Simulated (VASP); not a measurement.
LiTaO3 (lda), 10 atoms in the cell. Symmetry: R3c, No. 161, trigonal system. The conventional cell has a = 5.073 Å, b = 5.073 Å, c = 13.654 Å, α = 90.00°, β = 90.00°, γ = 120.00°. Within 2.6 Å of Li (site symmetry 3) lie 6 O at 1.99 to 2.25 Å. Within 2.5 Å of Ta (site symmetry 3) lie 6 O at 1.91 to 2.04 Å. Within 2.5 Å of O (site symmetry 1) lie 2 Ta at 1.91 to 2.04 Å and 2 Li at 1.99 to 2.25 Å. 

```yaml
Program: VASP 6.6.1
Task: single point
Functional: LDA
Potentials_or_basis: VASP PAW LDA potentials, release 64 (Li_sv, Ta_pv, O)
Cutoff: 750 eV
k_mesh: 6 × 6 × 6
Occupations: gaussian, width 0.02 eV
Spin: no spin polarisation
Dipole_correction: no
Further_INCAR_settings: ALGO = Normal; EDIFF = 1e-06; NBANDS = 43
```

Potentials or basis: VASP PAW LDA potentials, release 64 (Li_sv, Ta_pv, O).

The run is started by

```console
$ cat potpaw_LDA.64/Li_sv/POTCAR potpaw_LDA.64/Ta_pv/POTCAR potpaw_LDA.64/O/POTCAR > POTCAR
$ mpirun -np 1 vasp_std > vasp.out
```

Hardware: 1 thread of Intel(R) Xeon(R) Platinum 8559C (Emerald Rapids), on a shared host.

Estimate the wall time of this run.

Wall time 2.5 min on 1 thread of Intel(R) Xeon(R) Platinum 8559C (Emerald Rapids), with other jobs on the host, peak memory 0.38 GiB. Counts: scf iterations 14, k points 32.
